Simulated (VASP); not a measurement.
# SiO3 (Im-3m) in VASP: relaxation of cell and atoms with PBE

Aim: the relaxation of cell and atoms of SiO3 with PBE.

Everything below comes from runs of VASP 6.6.1. Logs are shortened: lines on timing, memory, paths and dates and some standing lists are left out, and cuts for length are marked.

**1. The cell of the first run**

It takes space group Im-3m (No. 229, cubic). Conventional cell: a = 4.565 Å, b = 4.565 Å, c = 4.565 Å, α = 90.00°, β = 90.00°, γ = 90.00°. Within 3.0 Å of Si (site symmetry m-3m) lie 6 O at 2.28 Å. O (site symmetry 4/mmm) has 2 Si at 2.28 Å and 4 O at 2.28 Å within 3.0 Å.

The cell was generated, and may not be a known phase.

**2. Relaxation of cell and atoms, PBE**

Input file INCAR:

```
ALGO = Normal
EDIFF = 1E-7
EDIFFG = -0.08
ENCUT = 600
GGA = PE
GGA_COMPAT = F
IBRION = 2
ISIF = 3
ISMEAR = 0
LASPH = T
LCHARG = F
LREAL = F
LWAVE = F
NELM = 120
NELMIN = 4
NSW = 36
PREC = Accurate
SIGMA = 0.2
```

Input file KPOINTS:

```
k-points
0
Gamma
  6 6 6
```

Input file POSCAR:

```
SiO3
1.0
   -2.2824902700      2.2824902700      2.2824902700
    2.2824902700     -2.2824902700      2.2824902700
    2.2824902700      2.2824902700     -2.2824902700
Si O
1 3
Direct
    0.0000000000      0.0000000000      0.0000000000
    0.0000000000      0.5000000000      0.5000000000
    0.5000000000      0.0000000000      0.5000000000
    0.5000000000      0.5000000000      0.0000000000
```

Potentials or basis: VASP PAW PBE potentials, release 64 (Si, O).

Command:

```bash
cat potpaw_PBE.64/Si/POTCAR potpaw_PBE.64/O/POTCAR > POTCAR
mpirun -np 1 vasp_std > vasp.out
```

OUTCAR:

```text
EDIFF = 1E-7
   EDIFFG = -0.08
   ENCUT = 600
   GGA = PE
   IBRION = 2
   ISIF = 3
   ISMEAR = 0
   LASPH = T
   LREAL = F
   NELM = 120
   NELMIN = 4
   NSW = 36
   PREC = Accurate

 ion  position               nearest neighbor table
   1  0.000  0.000  0.000-   2 2.28   3 2.28   4 2.28   2 2.28   3 2.28   4 2.28
   2  0.000  0.500  0.500-   1 2.28   1 2.28
   3  0.500  0.000  0.500-   1 2.28   1 2.28
   4  0.500  0.500  0.000-   1 2.28   1 2.28

  LATTYP: Found a body centered cubic cell.
 ALAT       =     4.5649805400

  Lattice vectors:

 A1 = (  -2.2824902700,   2.2824902700,   2.2824902700)
 A2 = (   2.2824902700,  -2.2824902700,   2.2824902700)
 A3 = (   2.2824902700,   2.2824902700,  -2.2824902700)

Analysis of symmetry for initial positions (statically):
=====================================================================
 Subroutine PRICEL returns:
 Original cell was already a primitive cell.

 Routine SETGRP: Setting up the symmetry group for a
 body centered cubic supercell.

 Subroutine GETGRP returns: Found 48 space group operations
 (whereof 48 operations were pure point group operations)
 out of a pool of 48 trial point group operations.

The static configuration has the point symmetry O_h .

Analysis of symmetry for dynamics (positions and initial velocities):
=====================================================================
 Subroutine PRICEL returns:
 Original cell was already a primitive cell.

 Routine SETGRP: Setting up the symmetry group for a
 body centered cubic supercell.

 Subroutine GETGRP returns: Found 48 space group operations
 (whereof 48 operations were pure point group operations)
 out of a pool of 48 trial point group operations.

The dynamic configuration has the point symmetry O_h .

 Subroutine INISYM returns: Found 48 space group operations
 (whereof 48 operations are pure point group operations),
 and found     1 'primitive' translations

----------------------------------------------------------------------------------------

                                     Primitive cell

  volume of cell :      47.5649

  direct lattice vectors                    reciprocal lattice vectors
    -2.282490270  2.282490270  2.282490270     0.000000000  0.219058984  0.219058984
     2.282490270 -2.282490270  2.282490270     0.219058984  0.000000000  0.219058984
     2.282490270  2.282490270 -2.282490270     0.219058984  0.219058984  0.000000000

  length of vectors
     3.953389115  3.953389115  3.953389115     0.309796186  0.309796186  0.309796186

  position of ions in fractional coordinates (direct lattice)
     0.000000000  0.000000000  0.000000000
     0.000000000  0.500000000  0.500000000
     0.500000000  0.000000000  0.500000000
     0.500000000  0.500000000  0.000000000

  ion indices of the primitive-cell ions
   primitive index   ion index
                 1           1
                 2           2
                 3           3
                 4           4

----------------------------------------------------------------------------------------

 KPOINTS: k-points

Automatic generation of k-mesh.
 Grid dimensions read from file:
 generate k-points for:    6    6    6

 Generating k-lattice:

  Cartesian coordinates                     Fractional coordinates (reciprocal lattice)
     0.000000000  0.036509831  0.036509831     0.166666667  0.000000000  0.000000000
     0.036509831  0.000000000  0.036509831     0.000000000  0.166666667  0.000000000
     0.036509831  0.036509831  0.000000000     0.000000000  0.000000000  0.166666667

  Length of vectors
     0.051632698  0.051632698  0.051632698

  Shift w.r.t. Gamma in fractional coordinates (k-lattice)
     0.000000000  0.000000000  0.000000000

 Subroutine IBZKPT returns following result:
 ===========================================

 Found     16 irreducible k-points:

 Following reciprocal coordinates:
            Coordinates               Weight
  0.000000  0.000000  0.000000      1.000000
  0.166667  0.000000  0.000000     12.000000
  0.333333  0.000000  0.000000     12.000000
  0.500000  0.000000  0.000000      6.000000
  0.166667  0.166667  0.000000     24.000000
  0.333333  0.166667 -0.000000     48.000000
[... 8 lines left out ...]
  0.500000  0.500000  0.333333     12.000000
  0.500000  0.500000  0.500000      1.000000
   k-points           NKPTS =     16   k-points in BZ     NKDIM =     16   number of bands    NBANDS=     15
   number of dos      NEDOS =    301   number of ions     NIONS =      4
   total plane-waves  NPLWV =  32768
   dimension x,y,z NGX =    32 NGY =   32 NGZ =   32
   dimension x,y,z NGXF=    64 NGYF=   64 NGZF=   64
   ions per type =               1   3
   NGX,Y,Z   is equivalent  to a cutoff of  13.46, 13.46, 13.46 a.u.
   NGXF,Y,Z  is equivalent  to a cutoff of  26.91, 26.91, 26.91 a.u.
 SYSTEM =  unknown system
   PREC   = accura    normal or accurate (medium, high low for compatibility)
   ISTART =      0    job   : 0-new  1-cont  2-samecut
   ICHARG =      2    charge: 1-file 2-atom 10-const
   ISPIN  =      1    spin polarized calculation?
   LNONCOLLINEAR =      F non collinear calculations
   LSORBIT =      F    spin-orbit coupling
   LASPH  =      T    aspherical Exc in radial PAW
   ENCUT  =  600.0 eV  44.10 Ry    6.64 a.u.   7.90  7.90  7.90*2*pi/ulx,y,z
   NELM   =    120;   NELMIN=  4; NELMDL= -5     # of ELM steps
   EDIFF  = 0.1E-06   stopping-criterion for ELM
   LREAL  =      F    real-space projection
   EDIFFG = -.8E-01   stopping-criterion for IOM
   NSW    =     36    number of steps for IOM
   IBRION =      2    ionic relax: 0-MD 1-quasi-New 2-CG
   NFREE  =      1    steps in history (QN), initial steepest desc. (CG)
   ISIF   =      3    stress and relaxation
   ISYM   =      2    0-nonsym 1-usesym 2-fastsym
   POTIM  = 0.5000    time-step for ionic-motion
   TEBEG  =    0.0;   TEEND  =   0.0 temperature during run
   PSTRESS=    0.0 pullay stress
   NELECT =      22.0000    total number of electrons
   NUPDOWN=      -1.0000    fix difference up-down
   EMIN   =  10.00;   EMAX   =-10.00  energy-range for DOS
   EFERMI =   0.00;   METHOD = LEGACY
   ISMEAR =     0;   SIGMA  =   0.20  broadening in eV -4-tet -1-fermi 0-gaus
   EFERMI_NEDOS =   21; number of points for ismear=-14 and -15
   IALGO  =     38    algorithm
   IMIX   =      4    mixing-type and parameters
     AMIX     =   0.40;   BMIX     =  1.00
     AMIX_MAG =   1.60;   BMIX_MAG =  1.00
  volume/ion in A,a.u.               =      11.89        80.25
  Fermi-wavevector in a.u.,A,eV,Ry     =   1.266058  2.392502 21.808803  1.602902
  Thomas-Fermi vector in A             =   2.399278
   LORBIT       =      0    0 simple, 1 ext, 2 COOP (PROOUT), +10 PAW based schemes
   GGA     = PE    functional components
   LHFCALC =     F    Hartree Fock is set to
   AEXX    =    0.0000 exact exchange contribution
   IVDW    =     0    specifies the selected vdW correction
   LEPSILON=     F    determine dielectric tensor
   LRPA    =     F    only Hartree local field effects (RPA)
 conjugate gradient relaxation of ions
 non-spin polarized calculation
 Gauss-broadening in eV      SIGMA  =   0.20
  energy-cutoff  :      600.00
  volume of cell :       47.56
 maximum number of plane-waves:      1638
   NGX = 15   NGY = 15   NGZ = 15

--------------------------------------- Ionic step        1  -------------------------------------------

 number of electron      22.0000011 magnetization

 Free energy of the ion-electron system (eV)
  ---------------------------------------------------
  ext. energy  EPLUGINS =         0.00000000
  ---------------------------------------------------
  free energy    TOTEN  =       -18.58577370 eV

  energy without entropy =      -18.55559426  energy(sigma->0) =      -18.57068398

 E-fermi :   3.0307     XC(G=0): -10.3979

 val. band max:        2.9931680295   @ k =  -0.3333   0.3333   0.1667
 cond. band min:       3.1116605130   @ k =   0.3333   0.0000   0.0000
 fundamental gap:      0.1184924836
 Fermi energy:         3.0307420242

 k-point     1 :       0.0000    0.0000    0.0000
  band No.  band energies     occupation
      1     -16.1320      2.00000
      2     -13.2270      2.00000
      3     -13.2270      2.00000
      4      -1.0604      2.00000
      5      -0.9977      2.00000
      6      -0.9977      2.00000
      7      -0.9977      2.00000
      8      -0.9827      2.00000
      9      -0.9827      2.00000
     10      -0.9827      2.00000
     11       3.6434      0.00001
     12       3.6434      0.00001
     13       3.6434      0.00001
     14      10.4169      0.00000
     15      10.4169      0.00000
[... 328 lines left out ...]
 POSITION                                       TOTAL-FORCE (eV/Angst)
 -----------------------------------------------------------------------------------
      2.05928      2.05928      2.05928        -0.000000      0.000000     -0.000000
      0.00000      2.05928      2.05928         0.000000     -0.000000     -0.000000
      0.00000      2.05928      0.00000        -0.000000      0.000000     -0.000000
      2.05928      2.05928      0.00000         0.000000      0.000000      0.000000
 -----------------------------------------------------------------------------------
    total drift:                               -0.000000     -0.000000      0.000000

  FREE ENERGIE OF THE ION-ELECTRON SYSTEM (eV)
  ---------------------------------------------------
  free  energy   TOTEN  =       -20.1270971380 eV

  energy  without entropy=      -20.0561634580  energy(sigma->0) =      -20.09163030

--------------------------------------- Ionic step        3  -------------------------------------------

 number of electron      21.9999998 magnetization

 Free energy of the ion-electron system (eV)
  ---------------------------------------------------
  ext. energy  EPLUGINS =         0.00000000
  ---------------------------------------------------
  free energy    TOTEN  =       -20.13868561 eV

  energy without entropy =      -20.06832235  energy(sigma->0) =      -20.10350398

 E-fermi :   7.9721     XC(G=0): -12.0481

 val. band max:        7.9566967342   @ k =   0.1667   0.0000   0.0000
 cond. band min:       8.0187520404   @ k =  -0.3333   0.3333   0.1667
 fundamental gap:      0.0620553062
 Fermi energy:         7.9721161817

 k-point     1 :       0.0000    0.0000    0.0000
  band No.  band energies     occupation
      1     -14.9519      2.00000
      2      -9.4411      2.00000
      3      -9.4411      2.00000
      4       1.2918      2.00000
      5       1.2918      2.00000
      6       1.2918      2.00000
      7       1.4577      2.00000
      8       1.4577      2.00000
      9       1.4577      2.00000
     10       4.4780      2.00000
     11       8.5255      0.00009
     12       8.5255      0.00009
     13       8.5255      0.00009
     14      14.4610      0.00000
     15      14.4610      0.00000
[... 290 lines left out ...]
 POSITION                                       TOTAL-FORCE (eV/Angst)
 -----------------------------------------------------------------------------------
      0.00000      0.00000      0.00000        -0.000000     -0.000000     -0.000000
      2.04203      0.00000      0.00000        -0.000000      0.000000      0.000000
      0.00000      2.04203      0.00000         0.000000     -0.000000      0.000000
      0.00000      0.00000      2.04203         0.000000      0.000000      0.000000
 -----------------------------------------------------------------------------------
    total drift:                               -0.000000     -0.000000      0.000000

  FREE ENERGIE OF THE ION-ELECTRON SYSTEM (eV)
  ---------------------------------------------------
  free  energy   TOTEN  =       -20.1386856055 eV

  energy  without entropy=      -20.0683223538  energy(sigma->0) =      -20.10350398

 reached required accuracy - stopping structural energy minimisation
```

Run time: 34 s. Hardware: 1 thread of Intel Xeon 8481C, shared host; peak memory 0.18 GiB.

What came out:

```yaml
Free_energy: -20.1387 eV
Relaxed_volume: 8.51 Å³/atom
Relaxed_cell: a = 3.537 Å, b = 3.537 Å, c = 3.537 Å, α = 109.47°, β = 109.47°, γ = 109.47°
Space_group_after_relaxing_to_0.1_Å: Im-3m (No. 229)
Energy_gained_by_relaxing: 388.2 meV/atom
Ionic_steps: 3
Pressure_after_relaxing: 0.1 GPa
Band_gap_on_the_k_mesh: zero (bands 11 and 12 overlap by 2.23 eV)
```

The path:
```tsv
step	energy change (eV)	largest force (eV/Å)	pressure (GPa)	volume (Å³)
1	0.0000	0.0000	-27.31	47.56
2	-1.5413	0.0000	-4.24	34.93
3	-1.5529	0.0000	0.08	34.06
```

Final structure:
```
CELL_PARAMETERS angstrom
-2.04203 2.04203 2.04203
2.04203 -2.04203 2.04203
2.04203 2.04203 -2.04203
ATOMIC_POSITIONS crystal
Si 0.00000 0.00000 0.00000
O 0.00000 0.50000 0.50000
O 0.50000 0.00000 0.50000
O 0.50000 0.50000 0.00000
```

Levels at points of the mesh, in eV from the Fermi level:
| k point | band 9 | band 10 | band 11 | band 12 | band 13 | band 14 |
| --- | --- | --- | --- | --- | --- | --- |
| (0.00, 0.00, 0.00) | -6.51 | -3.49 | 0.55 | 0.55 | 0.55 | 6.49 |
| (0.50, 0.00, 0.00) | -3.48 | -3.33 | -2.68 | 0.72 | 2.67 | 3.95 |
| (0.50, 0.50, 0.50) | -4.40 | -2.89 | 0.84 | 0.84 | 0.84 | 8.52 |

Caveat: the volume moved by over 15 % at a fixed basis, so the end points are rough.

The gap in the log of VASP goes by the Fermi energy; the results here count the filled bands.